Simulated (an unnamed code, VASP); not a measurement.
**One calculation of Co, two programs**

The input INCAR:

```
  ALGO = Normal
  EDIFF = 1E-6
  ENCUT = 520
  GGA = PS
  ISIF = 2
  ISMEAR = -1
  ISPIN = 2
  LASPH = T
  LCHARG = F
  LMAXMIX = 4
  LORBIT = 11
  LREAL = F
  LWAVE = F
  MAGMOM = 2 2
  NBANDS = 20
  NELM = 150
  PREC = Accurate
  SIGMA = 0.05
```

File KPOINTS:

```
k-points
0
Gamma
  19 19 10
```

File POSCAR:

```
Co
1.0
    2.4680156958      0.0000000000      0.0000000000
   -1.2340078479      2.1373642896      0.0000000000
    0.0000000000      0.0000000000      4.0081971921
Co
2
Direct
    0.3333333333      0.6666666667      0.2500000000
    0.6666666667      0.3333333333      0.7500000000
```

Input for the unnamed code:

```yaml
crystal:
  lattice:
    - [2.4680156958, 0.0, 0.0]
    - [-1.2340078479, 2.1373642896, 0.0]
    - [0.0, 0.0, 4.0081971921]
  atoms:
    - { symbol: Co, position: [0.3333333333, 0.6666666667, 0.25], spin: 2.0 }
    - { symbol: Co, position: [0.6666666667, 0.3333333333, 0.75], spin: 2.0 }
magnetization:
  spin_polarized: true
kpoints:
  mp_grid: { grid: [19, 19, 10] }
scf:
  occupations: { method: fermi_dirac, width: 0.05 }
hamiltonian:
  xc: pbesol
  pseudopotentials: { kind: all_electron, lapw: { basis_error: 0.0005 } }
output:
  forces: true
  stress: true
  eigenvalues: true
```

Change from the starting cell: volume scaled by 0.9405.

Alike in both runs: task single point; functional PBEsol; k mesh 19 × 19 × 10; occupations fermi-dirac, width 0.05 eV; collinear spin.

|  | VASP | unnamed code |
| --- | --- | --- |
| version | VASP 6.6.1 | unnamed code |
| potentials or method | VASP PAW PBE potentials, release 64 (Co), cutoff 520 eV | all-electron LAPW, scalar-relativistic |

The unnamed code gave:

| Item | Value |
| --- | --- |
| pressure (GPa) | -4.6 |
| traceless stress, the component that is largest in VASP (GPa) | -1.14 |
| net moment per atom (μB) | 1.59 |
| size of the moment on the site where the two differ most (μB) | 1.63 |

**Question.** What did VASP give for the same quantities?

**Answer.** Pressure (GPa): -5.4; traceless stress, the component that is largest in VASP (GPa): -1.16; net moment per atom (μB): 1.58; size of the moment on the site where the two differ most (μB): 1.59.

VASP's potentials were made for PBE, not for PBEsol. Site moments also hang on the region over which each program counts them. The unnamed code ran all-electron here, and VASP with PAW potentials.

Time and hardware:

|  | unnamed code | VASP |
| --- | --- | --- |
| wall time | 104 s | not given |
| run on | 1 thread | 1 core |
| processor | Arm Neoverse V1 | Intel Xeon 6975P-C (Granite Rapids) |
| launch command | `dft run input.yaml --threads 1 --pin off --max-ram 3072MiB --backend cpu --events-out ev --progress --plain --runs-dir out` | `mpirun -np 1 vasp_std > vasp.out` |

Each time is that of a single run on a host shared with other jobs, which can slow it. A time includes anything else that the run computed. The unnamed code was a development build.
